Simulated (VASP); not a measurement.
Here is a VASP 6.6.1 calculation.

INCAR

```
SYSTEM = Gd
ALGO = Normal
EDIFF = 1E-7
ENCUT = 520
GGA = PE
ISIF = 2
ISMEAR = -1
ISPIN = 2
LASPH = .TRUE.
LCHARG = .FALSE.
LMAXMIX = 6
LORBIT = 11
LREAL = .FALSE.
LWAVE = .FALSE.
MAGMOM = 7
NBANDS = 19
NELM = 150
PREC = Accurate
SIGMA = 0.1
```

The input KPOINTS:

```
k-points
0
G
  14 14 14
  0 0 0
```

File POSCAR:

```
Gd
1.0
   -1.9532748727      1.9532748727      1.9532748727
    1.9532748727     -1.9532748727      1.9532748727
    1.9532748727      1.9532748727     -1.9532748727
Gd
1
Direct
    0.0000000000      0.0000000000      0.0000000000
```

Potentials or basis: VASP PAW PBE potentials, release 64 (Gd).

The run is started by

```bash
$ cat potpaw_PBE.64/Gd/POTCAR > POTCAR
$ mpirun -np 1 vasp_std > vasp.out
```

Question: What does it give for the pressure?

Answer: 4.4 GPa.

Question: What does it give for the site moments?

Answer: Gd +7.00 μB.

Question: Estimate the net moment.

Answer: 7.58 μB per cell.

Caveat: the cell stands under pressure. The state reached can hang on the start; a lower one may exist.

Cost: the PBE single point behind this took 5.8 min on one MPI rank of AMD EPYC 7R13 (Zen 3). The host was shared with other jobs.
